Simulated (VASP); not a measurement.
# H27C12N in VASP: notebook

H27C12N is run at these levels: r2SCAN+D3(BJ); tasks: single point.

Program: VASP 6.6.1. These are calculated values, not measurements. Logs are shortened: lines on timing, memory, paths and dates and some standing lists are left out, and cuts for length are marked.

### 1 The cell of the first run

The cell holds a disordered packing, 40 atoms: a = 8.838 Å, b = 8.838 Å, c = 8.838 Å, α = 90.00°, β = 90.00°, γ = 90.00°.

### 2 Single point, r2SCAN+D3(BJ)

The input, POSCAR:

```
H27C12N
1.0
    8.8378360000      0.0000000000      0.0000000000
    0.0000000000      8.8378360000      0.0000000000
    0.0000000000      0.0000000000      8.8378360000
N H C
1 27 12
Direct
    0.3134015950      0.0532894063      0.2840805381
    0.3881222753     -0.0049739106      0.2193703083
    0.2335284493      0.0950748115      0.2130140260
    0.3701544410      0.1439772872      0.3254637796
   -0.0209514235      0.1747902969      0.7822994892
    0.1452077331      0.0977443528      0.8819132334
    0.1016120649      0.1200702887      0.5368484594
    0.2669397797      0.0428965707      0.6356630156
    0.7536229448      0.7705950084      0.2039053736
    0.6521654822      0.8891560268      0.3426108379
    0.5357404528      0.5975281613      0.1925621681
    0.4344218677      0.7161894205      0.3318212067
    0.0856599764      0.6609273913      0.7187530221
    0.0888816956      0.4745425466      0.6245279656
    0.1330447597      0.7863518252      0.4746328491
    0.1341509363      0.6002660242      0.3798095147
    0.5024395506      0.5798329642      0.7086560018
    0.4704874315      0.3804004353      0.7615211184
    0.7198434374      0.5043070486      0.5521588751
    0.6886503186      0.3046214015      0.6049044054
    0.8871301254      0.3107216420      0.0903970319
    0.9545189336      0.3005516487      0.2876452442
    0.8858035689      0.0325565014      0.0758121408
    0.9537490171      0.0219541678      0.2731658820
    0.5971563889      0.8832361905      0.9143491248
    0.6461333095      1.0570821948      0.8095526064
    0.7634083493      0.7351120502      0.7466848891
    0.8138369356      0.9084775853      0.6426750244
    0.0904905475      0.1240439999      0.7753843103
    0.1560990882      0.0945882372      0.6437232575
    0.6524606936      0.7900711813      0.2703594548
    0.5349872335      0.6969046926      0.2644236883
    0.0974154379      0.5965373759      0.6150721753
    0.1222143181      0.6644651063      0.4836526491
    0.5371057515      0.4625934415      0.6995048895
    0.6543551054      0.4219787970      0.6151726676
    0.9207905787      0.2412881559      0.1856893447
    0.9199536939      0.0914406569      0.1778854622
    0.6599693956      0.9359207672      0.8231058024
    0.7497891596      0.8561990504      0.7331968666
```

The input, INCAR.step1:

```
SYSTEM = H27C12N
PREC = Accurate
ENCUT = 520
ISMEAR = -1
SIGMA = 0.02
LREAL = Auto
LASPH = .True.
NELM = 80
NBANDS = 66
GGA = PE
ALGO = Normal
EDIFF = 1E-4
LWAVE = .True.
LCHARG = .False.
```

The input, INCAR.step2:

```
SYSTEM = H27C12N
PREC = Accurate
ENCUT = 520
EDIFF = 1E-6
ISMEAR = -1
SIGMA = 0.02
LREAL = Auto
LASPH = .True.
NELM = 80
ALGO = Normal
ISIF = 2
LWAVE = .False.
LCHARG = .False.
METAGGA = R2SCAN
LMIXTAU = .True.
IVDW = 12
VDW_S6 = 1.0
VDW_S8 = 0.78981345
VDW_A1 = 0.49484001
VDW_A2 = 5.73083694
NBANDS = 66
ISTART = 1
```

The input, KPOINTS:

```
Automatic mesh
0
Gamma
  1 1 1
  0 0 0
```

Potentials or basis: VASP PAW PBE potentials, release 64 (N, H, C).

Command:

```
$ cat potpaw_PBE.64/N/POTCAR potpaw_PBE.64/H/POTCAR potpaw_PBE.64/C/POTCAR > POTCAR
$ cp INCAR.step1 INCAR
$ mpirun -np 1 vasp_gam > vasp.out
$ cp INCAR.step2 INCAR
$ mpirun -np 1 vasp_gam > vasp.out
```

OUTCAR:

```text
SYSTEM = H27C12N
   PREC = Accurate
   ENCUT = 520
   EDIFF = 1E-6
   ISMEAR = -1
   LREAL = Auto
   LASPH = .True.
   NELM = 80
   ISIF = 2
   METAGGA = R2SCAN
   IVDW = 12
   ISTART = 1
 IVDW          = 12

 ion  position               nearest neighbor table
   1  0.313  0.053  0.284-   4 1.01   2 1.01   3 1.01
   2  0.388  0.995  0.219-   1 1.01
   3  0.234  0.095  0.213-   1 1.01
   4  0.370  0.144  0.325-   1 1.01
   5  0.979  0.175  0.782-  29 1.08
   6  0.145  0.098  0.882-  29 1.08
   7  0.102  0.120  0.537-  30 1.08
[... 19 lines left out ...]
  27  0.763  0.735  0.747-  40 1.08
  28  0.814  0.908  0.643-  40 1.08
  29  0.090  0.124  0.775-   6 1.08   5 1.08  30 1.33
  30  0.156  0.095  0.644-   8 1.08   7 1.08  29 1.33
  31  0.652  0.790  0.270-   9 1.08  10 1.08  32 1.33
  32  0.535  0.697  0.264-  12 1.08  11 1.08  31 1.33
  33  0.097  0.597  0.615-  13 1.08  14 1.08  34 1.33
  34  0.122  0.664  0.484-  16 1.08  15 1.08  33 1.33
  35  0.537  0.463  0.700-  17 1.08  18 1.08  36 1.33
  36  0.654  0.422  0.615-  19 1.08  20 1.08  35 1.33
  37  0.921  0.241  0.186-  21 1.08  22 1.08  38 1.33
  38  0.920  0.091  0.178-  24 1.08  23 1.08  37 1.33
  39  0.660  0.936  0.823-  25 1.08  26 1.08  40 1.33
  40  0.750  0.856  0.733-  28 1.08  27 1.08  39 1.33

  LATTYP: Found a simple cubic cell.
 ALAT       =     8.8378360000

  Lattice vectors:

 A1 = (   8.8378360000,   0.0000000000,   0.0000000000)
 A2 = (   0.0000000000,   8.8378360000,   0.0000000000)
 A3 = (   0.0000000000,   0.0000000000,   8.8378360000)

Analysis of symmetry for initial positions (statically):
=====================================================================
 Subroutine PRICEL returns:
 Original cell was already a primitive cell.

 Routine SETGRP: Setting up the symmetry group for a
 simple cubic supercell.

 Subroutine GETGRP returns: Found  1 space group operations
 (whereof  1 operations were pure point group operations)
 out of a pool of 48 trial point group operations.

The static configuration has the point symmetry C_1 .

Analysis of symmetry for dynamics (positions and initial velocities):
=====================================================================
 Subroutine PRICEL returns:
 Original cell was already a primitive cell.

 Routine SETGRP: Setting up the symmetry group for a
 simple cubic supercell.

 Subroutine GETGRP returns: Found  1 space group operations
 (whereof  1 operations were pure point group operations)
 out of a pool of 48 trial point group operations.

The dynamic configuration has the point symmetry C_1 .

 Subroutine INISYM returns: Found  1 space group operations
 (whereof  1 operations are pure point group operations),
 and found     1 'primitive' translations

----------------------------------------------------------------------------------------

                                     Primitive cell

  volume of cell :     690.2999

  direct lattice vectors                    reciprocal lattice vectors
     8.837836000  0.000000000  0.000000000     0.113149871  0.000000000  0.000000000
     0.000000000  8.837836000  0.000000000     0.000000000  0.113149871  0.000000000
     0.000000000  0.000000000  8.837836000     0.000000000  0.000000000  0.113149871

  length of vectors
     8.837836000  8.837836000  8.837836000     0.113149871  0.113149871  0.113149871

  position of ions in fractional coordinates (direct lattice)
     0.313401595  0.053289406  0.284080538
     0.388122275  0.995026089  0.219370308
     0.233528449  0.095074811  0.213014026
     0.370154441  0.143977287  0.325463780
     0.979048576  0.174790297  0.782299489
     0.145207733  0.097744353  0.881913233
[... 32 lines left out ...]
     0.659969396  0.935920767  0.823105802
     0.749789160  0.856199050  0.733196867

  ion indices of the primitive-cell ions
   primitive index   ion index
                 1           1
                 2           2
                 3           3
                 4           4
                 5           5
                 6           6
[... 32 lines left out ...]
                39          39
                40          40

----------------------------------------------------------------------------------------

 KPOINTS: Automatic mesh

Automatic generation of k-mesh.
 Grid dimensions read from file:
 generate k-points for:    1    1    1

 Generating k-lattice:

  Cartesian coordinates                     Fractional coordinates (reciprocal lattice)
     0.113149871  0.000000000  0.000000000     1.000000000  0.000000000  0.000000000
     0.000000000  0.113149871  0.000000000     0.000000000  1.000000000  0.000000000
     0.000000000  0.000000000  0.113149871     0.000000000  0.000000000  1.000000000

  Length of vectors
     0.113149871  0.113149871  0.113149871

  Shift w.r.t. Gamma in fractional coordinates (k-lattice)
     0.000000000  0.000000000  0.000000000

 Subroutine IBZKPT returns following result:
 ===========================================

 Found      1 irreducible k-points:

 Following reciprocal coordinates:
            Coordinates               Weight
  0.000000  0.000000  0.000000      1.000000
   k-points           NKPTS =      1   k-points in BZ     NKDIM =      1   number of bands    NBANDS=     66
   number of dos      NEDOS =    301   number of ions     NIONS =     40
   total plane-waves  NPLWV = 343000
   dimension x,y,z NGX =    70 NGY =   70 NGZ =   70
   dimension x,y,z NGXF=   140 NGYF=  140 NGZF=  140
   ions per type =               1  27  12
   NGX,Y,Z   is equivalent  to a cutoff of  13.17, 13.17, 13.17 a.u.
   NGXF,Y,Z  is equivalent  to a cutoff of  26.33, 26.33, 26.33 a.u.
 SYSTEM =  H27C12N
   PREC   = accura    normal or accurate (medium, high low for compatibility)
   ISTART =      1    job   : 0-new  1-cont  2-samecut
   ICHARG =      0    charge: 1-file 2-atom 10-const
   ISPIN  =      1    spin polarized calculation?
   LNONCOLLINEAR =      F non collinear calculations
   LSORBIT =      F    spin-orbit coupling
   LASPH  =      T    aspherical Exc in radial PAW
   ENCUT  =  520.0 eV  38.22 Ry    6.18 a.u.  16.43 16.43 16.43*2*pi/ulx,y,z
   NELM   =     80;   NELMIN=  2; NELMDL=  0     # of ELM steps
   EDIFF  = 0.1E-05   stopping-criterion for ELM
   LREAL  =      T    real-space projection
   EDIFFG = 0.1E-04   stopping-criterion for IOM
   NSW    =      0    number of steps for IOM
   IBRION =     -1    ionic relax: 0-MD 1-quasi-New 2-CG
   NFREE  =      0    steps in history (QN), initial steepest desc. (CG)
   ISIF   =      2    stress and relaxation
   ISYM   =      2    0-nonsym 1-usesym 2-fastsym
   POTIM  = 0.5000    time-step for ionic-motion
   TEBEG  =    0.0;   TEEND  =   0.0 temperature during run
   PSTRESS=    0.0 pullay stress
   NELECT =      80.0000    total number of electrons
   NUPDOWN=      -1.0000    fix difference up-down
   EMIN   =  10.00;   EMAX   =-10.00  energy-range for DOS
   EFERMI =   0.00;   METHOD = LEGACY
   ISMEAR =    -1;   SIGMA  =   0.02  broadening in eV -4-tet -1-fermi 0-gaus
   EFERMI_NEDOS =   21; number of points for ismear=-14 and -15
   IALGO  =     38    algorithm
   IMIX   =      4    mixing-type and parameters
     AMIX     =   0.40;   BMIX     =  1.00
     AMIX_MAG =   1.60;   BMIX_MAG =  1.00
  volume/ion in A,a.u.               =      17.26       116.46
  Fermi-wavevector in a.u.,A,eV,Ry     =   0.798164  1.508312  8.667809  0.637066
  Thomas-Fermi vector in A             =   1.905022
   LORBIT       =      0    0 simple, 1 ext, 2 COOP (PROOUT), +10 PAW based schemes
   METAGGA = R2SCAN    functional components
   LHFCALC =     F    Hartree Fock is set to
   AEXX    =    0.0000 exact exchange contribution
   IVDW    =    12    specifies the selected vdW correction
   LEPSILON=     F    determine dielectric tensor
   LRPA    =     F    only Hartree local field effects (RPA)
 non-spin polarized calculation
  energy-cutoff  :      520.00
  volume of cell :      690.30
 maximum number of plane-waves:      9403
 NGX is ok and might be reduce to    70

 number of electron      79.9999999 magnetization

 Free energy of the ion-electron system (eV)
  ---------------------------------------------------
  ext. energy  EPLUGINS =         0.00000000
  ---------------------------------------------------
  free energy    TOTEN  =      -222.24184645 eV

  energy without entropy =     -222.24184645  energy(sigma->0) =     -222.24184645

 E-fermi :  -4.0879     XC(G=0):  -4.9283

 val. band max:       -4.5982460650   @ k =   0.0000   0.0000   0.0000
 cond. band min:       0.7640807779   @ k =   0.0000   0.0000   0.0000
 fundamental gap:      5.3623268429
 Fermi energy:        -4.0878626718

 k-point     1 :       0.0000    0.0000    0.0000
  band No.  band energies     occupation
      1     -20.3626      2.00000
      2     -18.1668      2.00000
      3     -18.0142      2.00000
      4     -17.9799      2.00000
      5     -17.9298      2.00000
      6     -17.9032      2.00000
[... 44 lines left out ...]
     51       2.8429      0.00000
     52       3.1897      0.00000
 [bands above 52 left out]

------------------------ aborting loop because EDIFF is reached ----------------------------------------

 Edisp (eV)   -0.54986

 E8    (eV) :    -0.0896

  FORCE on cell =-STRESS in cart. coord.  units (eV):
  Direction    XX          YY          ZZ          XY          YZ          ZX
  --------------------------------------------------------------------------------------
  -------------------------------------------------------------------------------------
  Total      -0.78094    -0.61123    -0.61249     0.06074     0.07994    -0.27933
  in kB      -1.81255    -1.41866    -1.42157     0.14099     0.18555    -0.64833
  external pressure =       -1.55 kB  Pullay stress =        0.00 kB

 VOLUME and BASIS-vectors are now :
 -----------------------------------------------------------------------------
  energy-cutoff  :      520.00
  volume of cell :      690.30
      direct lattice vectors                 reciprocal lattice vectors
     8.837836000  0.000000000  0.000000000     0.113149871  0.000000000  0.000000000
     0.000000000  8.837836000  0.000000000     0.000000000  0.113149871  0.000000000
     0.000000000  0.000000000  8.837836000     0.000000000  0.000000000  0.113149871

 POSITION                                       TOTAL-FORCE (eV/Angst)
 -----------------------------------------------------------------------------------
      2.76979      0.47096      2.51066        -0.044625     -0.032949     -0.005191
      3.43016      8.79388      1.93876         0.057025     -0.063601     -0.022020
      2.06389      0.84026      1.88258        -0.064021      0.014542     -0.024768
      3.27136      1.27245      2.87640         0.052029      0.057506      0.050429
      8.65267      1.54477      6.91383        -0.047935      0.025741      0.004189
      1.28332      0.86385      7.79420         0.016841     -0.001692      0.054483
[... 32 lines left out ...]
      5.83270      8.27151      7.27447        -0.021532      0.017890      0.028468
      6.62651      7.56695      6.47987         0.017789     -0.005743     -0.024018
 -----------------------------------------------------------------------------------
    total drift:                               -0.020502      0.020321      0.007944

  FREE ENERGIE OF THE ION-ELECTRON SYSTEM (eV)
  ---------------------------------------------------
  free  energy   TOTEN  =      -222.7917043228 eV

  energy  without entropy=     -222.7917043227  energy(sigma->0) =     -222.79170432
```

It took 4 min on 1 thread of Intel Xeon Platinum 8559C (Emerald Rapids), shared host; peak memory 0.78 GiB.

Results:

| Property | Result |
| --- | --- |
| Free energy | -222.7917 eV |
| Pressure | -0.2 GPa |
| Largest force | 0.093 eV/Å |
| Band gap on the k mesh | 5.36 eV |
| Dispersion energy per atom | -0.014 eV |

Forces on the atoms (eV/Å):
```
N   -0.045 -0.033 -0.005
H    0.057 -0.064 -0.022
H   -0.064  0.015 -0.025
H    0.052  0.058  0.050
H   -0.048  0.026  0.004
H    0.017 -0.002  0.054
H   -0.016  0.008 -0.046
H    0.045 -0.019  0.009
H    0.044 -0.001 -0.033
H    0.007  0.041  0.038
H   -0.004 -0.047 -0.022
H   -0.050  0.009  0.033
H   -0.001  0.032  0.053
H   -0.009 -0.051 -0.001
H    0.002  0.058 -0.010
H    0.012 -0.021 -0.053
H   -0.023  0.051 -0.010
H   -0.030 -0.040  0.023
H    0.035  0.033 -0.024
H    0.017 -0.061 -0.009
H   -0.011  0.035 -0.040
H    0.015  0.026  0.049
H   -0.018 -0.030 -0.041
H    0.021 -0.038  0.038
H   -0.031 -0.020  0.042
H   -0.004  0.055 -0.005
H    0.005 -0.054  0.005
H    0.034  0.020 -0.038
C    0.002 -0.005  0.014
C   -0.006 -0.002 -0.037
C    0.020  0.020  0.002
C   -0.024 -0.006  0.008
C    0.001 -0.008  0.019
C   -0.001  0.020 -0.017
C   -0.027  0.004  0.019
C    0.033 -0.006 -0.022
C    0.000  0.026 -0.003
C   -0.005 -0.040 -0.004
C   -0.022  0.018  0.028
C    0.018 -0.006 -0.024
```

Caveat: the k points lie up to 0.71 Å⁻¹ apart; the PAW data sets were made with another functional, which shifts forces and pressure a little.

[end of part 1 of 3]
